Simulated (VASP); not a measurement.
The system is ScIn4.

```
CELL_PARAMETERS angstrom
5.68548 0.00000 0.00000
0.00000 5.68548 0.00000
0.00000 0.00000 5.68548
ATOMIC_POSITIONS crystal
Sc 0.50000 0.50000 0.50000
In 0.50000 0.00000 0.00000
In 0.00000 0.50000 0.00000
In 0.00000 0.00000 0.50000
In 0.00000 0.00000 0.00000
```

The cell was generated, and may not be a known phase.

```yaml
Program: VASP 6.6.1
Task: relaxation of cell and atoms
Functional: PBE
Potentials_or_basis: VASP PAW PBE potentials, release 64 (Sc_sv, In_d)
Cutoff: 600 eV
k_mesh: 4 × 4 × 4
Occupations: gaussian, width 0.1 eV
Spin: no spin polarisation
```

At the start: pressure -2.0 GPa; volume 36.76 Å³/atom.

Question: Where does the relaxation end?

Answer: Over 3 steps the energy falls by 21.4 meV/atom and the volume is 33.67 Å³/atom (-8.4 %); space group Pm-3m (No. 221, to 0.1 Å) before and after.

Step by step:
```
step  energy change (eV)  largest force (eV/Å)  pressure (GPa)  volume (Å³)
   1              0.0000                0.0000           -2.00       183.78
   2             -0.1001                0.0000           -0.58       171.87
   3             -0.1072                0.0000           -0.05       168.35
```

Final structure:
```cif
data_structure
_symmetry_space_group_name_H-M 'P 1'
_symmetry_Int_Tables_number 1
_cell_length_a 5.5216
_cell_length_b 5.5216
_cell_length_c 5.5216
_cell_angle_alpha 90.000
_cell_angle_beta 90.000
_cell_angle_gamma 90.000
_cell_volume 168.35
loop_
_atom_site_label
_atom_site_type_symbol
_atom_site_fract_x
_atom_site_fract_y
_atom_site_fract_z
_atom_site_occupancy
Sc1 Sc 0.50000 0.50000 0.50000 1
In1 In 0.50000 0.00000 0.00000 1
In2 In 0.00000 0.50000 0.00000 1
In3 In 0.00000 0.00000 0.50000 1
In4 In 0.00000 0.00000 0.00000 1
```

Cost: the PBE cell relaxation behind this (5 atoms in its input) took 7.6 min of wall time on one MPI rank of Intel Xeon 6975P-C (Granite Rapids). The command was `mpirun -np 1 vasp_std > vasp.out`. The host was shared with other jobs, which can slow a run.
